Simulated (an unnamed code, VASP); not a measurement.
## BiTe: VASP beside the unnamed code

```
CELL_PARAMETERS angstrom
0.00000 3.61720 3.61720
3.61720 0.00000 3.61720
3.61720 3.61720 0.00000
ATOMIC_POSITIONS crystal
Bi 0.00000 0.00000 0.00000
Te 0.25000 0.25000 0.25000
```

Alike in both runs: task single point; functional r2SCAN; k mesh 8 × 8 × 8; occupations gaussian, width 0.05 eV; no spin polarisation.

|  | VASP | unnamed code |
| --- | --- | --- |
| version | VASP 6.6.1 | unnamed code |
| potentials or method | VASP PAW PBE potentials, release 64 (Bi_d, Te) | scalar-relativistic, plane waves, PAW |
| plane-wave cutoff (eV) | 520 | 500 |
| valence electrons in the cell | 21 | 31 |

|  | VASP | unnamed code | unnamed code less VASP |
| --- | --- | --- | --- |
| gap on the k mesh at the Fermi level (eV) | none | none | - |
| pressure (GPa) | -0.5 | -0.5 | +0.02 |

VASP's potentials were made for PBE, not for r2SCAN. A gap of «none» marks a metal or a gap that the smearing closes. VASP's potentials hold 21 valence electrons a cell and the unnamed code's 31, so a difference there can come from the potentials and not from the codes.

Neither program's run includes spin-orbit coupling.

Cost of the runs:

- unnamed code: 6.4 s of wall time on 2 threads of an Arm Neoverse V1, started by `dft run input.yaml --threads 2 --pin off --max-ram 2662MiB --backend cpu --events-out ev --progress --plain --runs-dir out`.

Each time is that of a single run on a shared host, so it is rough. A run may also have computed things that aren't shown. The unnamed code was a development build. These times show the scale of the cost.
